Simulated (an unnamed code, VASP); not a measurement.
**One calculation of NbP, two programs**

```
CELL_PARAMETERS angstrom
3.31629 0.00000 0.00000
-1.65814 2.87199 0.00000
0.00000 0.00000 6.71640
ATOMIC_POSITIONS crystal
Nb 0.00000 0.00000 0.00000
Nb 0.00000 0.00000 0.50000
P 0.33333 0.66667 0.25000
P 0.66667 0.33333 0.75000
```

Alike in both runs: task single point; functional PBE; k mesh 10 × 10 × 8; occupations tetrahedron; no spin polarisation.

|  | VASP | unnamed code |
| --- | --- | --- |
| version | VASP 6.6.1 | unnamed code |
| potentials or method | VASP PAW PBE potentials, release 64 (Nb_sv, P) | scalar-relativistic, plane waves, PAW |
| plane-wave cutoff (eV) | 500 | 420 |
| valence electrons in the cell | 36 | 36 |

|  | VASP | unnamed code | unnamed code less VASP |
| --- | --- | --- | --- |
| gap on the k mesh at the Fermi level (eV) | none | none | - |
| pressure (GPa) | -0.4 | 0.0 | +0.42 |
| traceless stress, the component that is largest in VASP (GPa) | -0.32 | -0.15 | +0.164 |

A gap of «none» marks a metal or a gap that the smearing closes. The functional is the same, so the differences come from potentials, cutoffs and numerics. The unnamed code's warnings: band table not solved further, stress scf threshold loose, tetrahedron derivatives may miss energy slope.

Cost of the runs:

|  | VASP | unnamed code |
| --- | --- | --- |
| wall time | not given | 2.3 s |
| run on | 1 core | 2 threads |
| processor | Intel Xeon 8259CL | Arm Neoverse V2 |
| launch command | `mpirun -np 1 vasp_std > vasp.out` | `dft run input.yaml --threads 2 --pin off --max-ram 2662MiB --backend cpu --events-out ev --progress --plain --runs-dir out` |

Each run was timed once on a shared host, so it is rough. A time includes anything else that the run computed. The unnamed code was a development build.
